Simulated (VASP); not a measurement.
# H18C11S5O5 in VASP: single point with PBE

Aim: the single point of H18C11S5O5 with PBE.

All numbers are computed with VASP 6.6.1; they aren't measurements. Logs are shortened: lines on timing, memory, paths and dates and some standing lists are left out, and cuts for length are marked.

## (1) The cell of the first run

The cell holds a disordered packing, 39 atoms: a = 8.841 Å, b = 8.841 Å, c = 8.841 Å, α = 90.00°, β = 90.00°, γ = 90.00°.

## (2) Single point, PBE

Input file INCAR:

```
SYSTEM = H18C11S5O5
  PREC = Accurate
  ENCUT = 520
  EDIFF = 1E-6
  ISMEAR = -1
  SIGMA = 0.02
  LREAL = Auto
  LASPH = .True.
  NELM = 80
  ALGO = Normal
  ISIF = 2
  LWAVE = .False.
  LCHARG = .False.
  GGA = PE
  NBANDS = 86
```

Input file KPOINTS:

```
regular mesh
0
Gamma
  1 1 1
  0 0 0
```

Input file POSCAR:

```
H18C11S5O5
1.0
    8.8408230000      0.0000000000      0.0000000000
    0.0000000000      8.8408230000      0.0000000000
    0.0000000000      0.0000000000      8.8408230000
C H O S
11 18 5 5
Direct
   -0.0248637382      0.0786047772      0.0030540657
    0.0787928166      0.2026922677      0.0632501888
    0.2968725525      0.0359288382      0.5597780820
    0.2710695735      0.1116509928      0.7128485396
    0.3704911076      0.6159824966      0.8346401656
    0.1995383731      0.5916909746      0.8397285516
    0.4603482106      0.3432708860      0.2903286486
    0.7671951926      0.6107554661      0.0473394207
    0.7505341361      0.9650037854      0.5984023298
    0.8994852435      0.3614029044      0.3794551050
    0.3216853941      0.8440224210      0.1869909837
   -0.1198338243      0.0564779293      0.0805075778
   -0.0737638116      0.1101779651     -0.1069416133
    0.0365482695     -0.0286272249     -0.0129545533
    0.1771659094      0.2207576431     -0.0104692024
    0.0180429772      0.3108117626      0.0719408653
    0.1226644282      0.1743321288      0.1762491042
    0.2643499214      0.1109582953      0.4658928924
    0.4163298094      0.0057213037      0.5434409772
    0.2296598699     -0.0682413670      0.5490988576
    0.3005111293      0.0358907103      0.8070013702
    0.3398495852      0.2147841618      0.7251740297
    0.1518546521      0.1436842080      0.7271137304
    0.4308926404      0.5228915503      0.8906434769
    0.4119474796      0.6228910677      0.7174784984
    0.4034818303      0.7217975410      0.8910656017
    0.1383720090      0.6841304265      0.7833272758
    0.1673801793      0.4852954738      0.7839317585
    0.1582281619      0.5850377067      0.9567812904
    0.4501610015      0.2865397106      0.1712106629
    0.7615364260      0.5289555083     -0.0565524995
    0.7439071820      1.0786302151      0.5304912127
    0.8128198623      0.3249414568      0.2868609170
    0.3968615127      0.9313460123      0.1218804178
    0.4730524616      0.4192280088      0.4504741163
    0.7748333388      0.7213969119      0.1854260418
    0.7589576662      0.8122996638      0.6884114155
    1.0151886661      0.4112777952      0.5039775080
    0.2217200045      0.7257141250      0.2734700891
```

Potentials or basis: VASP PAW PBE potentials, release 64 (C, H, O, S).

The run is started by

```
> cat potpaw_PBE.64/C/POTCAR potpaw_PBE.64/H/POTCAR potpaw_PBE.64/O/POTCAR potpaw_PBE.64/S/POTCAR > POTCAR
> mpirun -np 1 vasp_gam > vasp.out
```

OUTCAR:

```text
SYSTEM = H18C11S5O5
   PREC = Accurate
   ENCUT = 520
   EDIFF = 1E-6
   ISMEAR = -1
   LREAL = Auto
   LASPH = .True.
   NELM = 80
   ISIF = 2
   GGA = PE

 ion  position               nearest neighbor table
   1  0.975  0.079  0.003-  13 1.10  12 1.10  14 1.10   2 1.53
   2  0.079  0.203  0.063-  15 1.10  16 1.10  17 1.10   1 1.53
   3  0.297  0.036  0.560-  19 1.10  20 1.10  18 1.10   4 1.53
   4  0.271  0.112  0.713-  23 1.10  21 1.10  22 1.10   3 1.53
   5  0.370  0.616  0.835-  24 1.10  26 1.10  25 1.10   6 1.53
   6  0.200  0.592  0.840-  29 1.10  28 1.10  27 1.10   5 1.53
   7  0.460  0.343  0.290-  30 1.17  35 1.57
   8  0.767  0.611  0.047-  31 1.17  36 1.57
   9  0.751  0.965  0.598-  32 1.17  37 1.57
  10  0.899  0.361  0.379-  33 1.17  38 1.57
  11  0.322  0.844  0.187-  34 1.17  39 1.57
  12  0.880  0.056  0.081-   1 1.10
  13  0.926  0.110  0.893-   1 1.10
  14  0.037  0.971  0.987-   1 1.10
  15  0.177  0.221  0.990-   2 1.10
  16  0.018  0.311  0.072-   2 1.10
  17  0.123  0.174  0.176-   2 1.10
[... 20 lines left out ...]
  38  0.015  0.411  0.504-  10 1.57
  39  0.222  0.726  0.273-  11 1.57

  LATTYP: Found a simple cubic cell.
 ALAT       =     8.8408230000

  Lattice vectors:

 A1 = (   8.8408230000,   0.0000000000,   0.0000000000)
 A2 = (   0.0000000000,   8.8408230000,   0.0000000000)
 A3 = (   0.0000000000,   0.0000000000,   8.8408230000)

Analysis of symmetry for initial positions (statically):
=====================================================================
 Subroutine PRICEL returns:
 Original cell was already a primitive cell.

 Routine SETGRP: Setting up the symmetry group for a
 simple cubic supercell.

 Subroutine GETGRP returns: Found  1 space group operations
 (whereof  1 operations were pure point group operations)
 out of a pool of 48 trial point group operations.

The static configuration has the point symmetry C_1 .

Analysis of symmetry for dynamics (positions and initial velocities):
=====================================================================
 Subroutine PRICEL returns:
 Original cell was already a primitive cell.

 Routine SETGRP: Setting up the symmetry group for a
 simple cubic supercell.

 Subroutine GETGRP returns: Found  1 space group operations
 (whereof  1 operations were pure point group operations)
 out of a pool of 48 trial point group operations.

The dynamic configuration has the point symmetry C_1 .

 Subroutine INISYM returns: Found  1 space group operations
 (whereof  1 operations are pure point group operations),
 and found     1 'primitive' translations

----------------------------------------------------------------------------------------

                                     Primitive cell

  volume of cell :     691.0001

  direct lattice vectors                    reciprocal lattice vectors
     8.840823000  0.000000000  0.000000000     0.113111641  0.000000000  0.000000000
     0.000000000  8.840823000  0.000000000     0.000000000  0.113111641  0.000000000
     0.000000000  0.000000000  8.840823000     0.000000000  0.000000000  0.113111641

  length of vectors
     8.840823000  8.840823000  8.840823000     0.113111641  0.113111641  0.113111641

  position of ions in fractional coordinates (direct lattice)
     0.975136262  0.078604777  0.003054066
     0.078792817  0.202692268  0.063250189
     0.296872552  0.035928838  0.559778082
     0.271069574  0.111650993  0.712848540
     0.370491108  0.615982497  0.834640166
     0.199538373  0.591690975  0.839728552
[... 31 lines left out ...]
     0.015188666  0.411277795  0.503977508
     0.221720004  0.725714125  0.273470089

  ion indices of the primitive-cell ions
   primitive index   ion index
                 1           1
                 2           2
                 3           3
                 4           4
                 5           5
                 6           6
[... 31 lines left out ...]
                38          38
                39          39

----------------------------------------------------------------------------------------

 KPOINTS: regular mesh

Automatic generation of k-mesh.
 Grid dimensions read from file:
 generate k-points for:    1    1    1

 Generating k-lattice:

  Cartesian coordinates                     Fractional coordinates (reciprocal lattice)
     0.113111641  0.000000000  0.000000000     1.000000000  0.000000000  0.000000000
     0.000000000  0.113111641  0.000000000     0.000000000  1.000000000  0.000000000
     0.000000000  0.000000000  0.113111641     0.000000000  0.000000000  1.000000000

  Length of vectors
     0.113111641  0.113111641  0.113111641

  Shift w.r.t. Gamma in fractional coordinates (k-lattice)
     0.000000000  0.000000000  0.000000000

 Subroutine IBZKPT returns following result:
 ===========================================

 Found      1 irreducible k-points:

 Following reciprocal coordinates:
            Coordinates               Weight
  0.000000  0.000000  0.000000      1.000000
   k-points           NKPTS =      1   k-points in BZ     NKDIM =      1   number of bands    NBANDS=     86
   number of dos      NEDOS =    301   number of ions     NIONS =     39
   total plane-waves  NPLWV = 343000
   dimension x,y,z NGX =    70 NGY =   70 NGZ =   70
   dimension x,y,z NGXF=   140 NGYF=  140 NGZF=  140
   ions per type =              11  18   5   5
   NGX,Y,Z   is equivalent  to a cutoff of  13.16, 13.16, 13.16 a.u.
   NGXF,Y,Z  is equivalent  to a cutoff of  26.33, 26.33, 26.33 a.u.
 SYSTEM =  H18C11S5O5
   PREC   = accura    normal or accurate (medium, high low for compatibility)
   ISTART =      0    job   : 0-new  1-cont  2-samecut
   ICHARG =      2    charge: 1-file 2-atom 10-const
   ISPIN  =      1    spin polarized calculation?
   LNONCOLLINEAR =      F non collinear calculations
   LSORBIT =      F    spin-orbit coupling
   LASPH  =      T    aspherical Exc in radial PAW
   ENCUT  =  520.0 eV  38.22 Ry    6.18 a.u.  16.44 16.44 16.44*2*pi/ulx,y,z
   NELM   =     80;   NELMIN=  2; NELMDL= -5     # of ELM steps
   EDIFF  = 0.1E-05   stopping-criterion for ELM
   LREAL  =      T    real-space projection
   EDIFFG = 0.1E-04   stopping-criterion for IOM
   NSW    =      0    number of steps for IOM
   IBRION =     -1    ionic relax: 0-MD 1-quasi-New 2-CG
   NFREE  =      0    steps in history (QN), initial steepest desc. (CG)
   ISIF   =      2    stress and relaxation
   ISYM   =      2    0-nonsym 1-usesym 2-fastsym
   POTIM  = 0.5000    time-step for ionic-motion
   TEBEG  =    0.0;   TEEND  =   0.0 temperature during run
   PSTRESS=    0.0 pullay stress
   NELECT =     122.0000    total number of electrons
   NUPDOWN=      -1.0000    fix difference up-down
   EMIN   =  10.00;   EMAX   =-10.00  energy-range for DOS
   EFERMI =   0.00;   METHOD = LEGACY
   ISMEAR =    -1;   SIGMA  =   0.02  broadening in eV -4-tet -1-fermi 0-gaus
   EFERMI_NEDOS =   21; number of points for ismear=-14 and -15
   IALGO  =     38    algorithm
   IMIX   =      4    mixing-type and parameters
     AMIX     =   0.40;   BMIX     =  1.00
     AMIX_MAG =   1.60;   BMIX_MAG =  1.00
  volume/ion in A,a.u.               =      17.72       119.57
  Fermi-wavevector in a.u.,A,eV,Ry     =   0.918407  1.735538 11.476137  0.843472
  Thomas-Fermi vector in A             =   2.043486
   LORBIT       =      0    0 simple, 1 ext, 2 COOP (PROOUT), +10 PAW based schemes
   GGA     = PE    functional components
   LHFCALC =     F    Hartree Fock is set to
   AEXX    =    0.0000 exact exchange contribution
   IVDW    =     0    specifies the selected vdW correction
   LEPSILON=     F    determine dielectric tensor
   LRPA    =     F    only Hartree local field effects (RPA)
 non-spin polarized calculation
  energy-cutoff  :      520.00
  volume of cell :      691.00
 maximum number of plane-waves:      9403
 NGX is ok and might be reduce to    70
   NGX = 33   NGY = 33   NGZ = 33

 number of electron     122.0000009 magnetization

 Free energy of the ion-electron system (eV)
  ---------------------------------------------------
  ext. energy  EPLUGINS =         0.00000000
  ---------------------------------------------------
  free energy    TOTEN  =      -220.78820680 eV

  energy without entropy =     -220.78820680  energy(sigma->0) =     -220.78820680

 E-fermi :  -3.0005     XC(G=0):  -6.1849

 val. band max:       -3.5821220121   @ k =   0.0000   0.0000   0.0000
 cond. band min:       1.2972902648   @ k =   0.0000   0.0000   0.0000
 fundamental gap:      4.8794122770
 Fermi energy:        -3.0005081627

 k-point     1 :       0.0000    0.0000    0.0000
  band No.  band energies     occupation
      1     -25.0921      2.00000
      2     -25.0720      2.00000
      3     -25.0465      2.00000
      4     -24.9866      2.00000
      5     -24.8770      2.00000
      6     -17.0134      2.00000
[... 65 lines left out ...]
     72       1.9993      0.00000
     73       3.2502      0.00000
 [bands above 73 left out]

------------------------ aborting loop because EDIFF is reached ----------------------------------------

  FORCE on cell =-STRESS in cart. coord.  units (eV):
  Direction    XX          YY          ZZ          XY          YZ          ZX
  --------------------------------------------------------------------------------------
  -------------------------------------------------------------------------------------
  Total        1.2560099      0.7097852      1.2108259      0.0640317      0.3417448     -0.0147807
  in kB        2.9122293      1.6457332      2.8074640      0.1484662      0.7923816     -0.0342710
  external PRESSURE =       2.4551422 kB  Pullay stress =       0.0000000 kB

 VOLUME and BASIS-vectors are now :
 -----------------------------------------------------------------------------
  energy-cutoff  :      520.00
  volume of cell :      691.00
      direct lattice vectors                 reciprocal lattice vectors
     8.840823000  0.000000000  0.000000000     0.113111641  0.000000000  0.000000000
     0.000000000  8.840823000  0.000000000     0.000000000  0.113111641  0.000000000
     0.000000000  0.000000000  8.840823000     0.000000000  0.000000000  0.113111641

 POSITION                                       TOTAL-FORCE (eV/Angst)
 -----------------------------------------------------------------------------------
      8.62101      0.69493      0.02700        -0.046622     -0.057944     -0.004613
      0.69659      1.79197      0.55918         0.034634      0.036722      0.009375
      2.62460      0.31764      4.94890        -0.030520     -0.007405      0.029113
      2.39648      0.98709      6.30217         0.048265      0.021620     -0.040750
      3.27545      5.44579      7.37891         0.014178      0.001432     -0.015992
      1.76408      5.23104      7.42389        -0.012809     -0.018448      0.013371
[... 31 lines left out ...]
      0.13428      3.63603      4.45558        -0.189896     -0.069566     -0.219820
      1.96019      6.41591      2.41770         0.194155      0.262709     -0.194780
 -----------------------------------------------------------------------------------
    total drift:                                0.016787      0.008431      0.000188

  FREE ENERGIE OF THE ION-ELECTRON SYSTEM (eV)
  ---------------------------------------------------
  free  energy   TOTEN  =      -220.7882068045 eV

  energy  without entropy=     -220.7882068045  energy(sigma->0) =     -220.78820680
```

Wall time 1.8 min (1 thread of Intel Xeon Platinum 8375C at 2.90GHz (Ice Lake), shared host); peak memory 0.71 GiB.

Results:

* Free energy: -220.7882 eV
* Pressure: 0.2 GPa
* Largest force: 1.005 eV/Å
* Band gap on the k mesh: 4.88 eV

Forces on the atoms (eV/Å):
```
C   -0.047 -0.058 -0.005
C    0.035  0.037  0.009
C   -0.031 -0.007  0.029
C    0.048  0.022 -0.041
C    0.014  0.001 -0.016
C   -0.013 -0.018  0.013
C    0.071  0.358  0.777
C    0.025  0.550  0.702
C    0.042 -0.700  0.427
C    0.642  0.281  0.721
C   -0.498 -0.582  0.422
H    0.049  0.028 -0.049
H    0.005 -0.015  0.018
H   -0.049  0.046  0.012
H   -0.035 -0.018  0.041
H    0.040 -0.030 -0.008
H   -0.011  0.016 -0.017
H   -0.003 -0.026  0.035
H   -0.009 -0.021 -0.010
H    0.037  0.029  0.008
H    0.019  0.012 -0.024
H   -0.037 -0.053 -0.014
H    0.011  0.013 -0.007
H    0.007 -0.003 -0.009
H   -0.010  0.012  0.037
H   -0.003 -0.020 -0.031
H   -0.010  0.005 -0.006
H    0.006  0.013  0.022
H    0.007  0.009 -0.018
O   -0.004 -0.118 -0.348
O   -0.004 -0.340 -0.444
O   -0.015  0.296 -0.164
O   -0.483 -0.187 -0.477
O    0.287  0.312 -0.224
S   -0.043 -0.191 -0.416
S   -0.032 -0.213 -0.266
S   -0.014  0.370 -0.266
S   -0.190 -0.070 -0.220
S    0.194  0.263 -0.195
```

Caveat: the k points lie up to 0.71 Å⁻¹ apart.
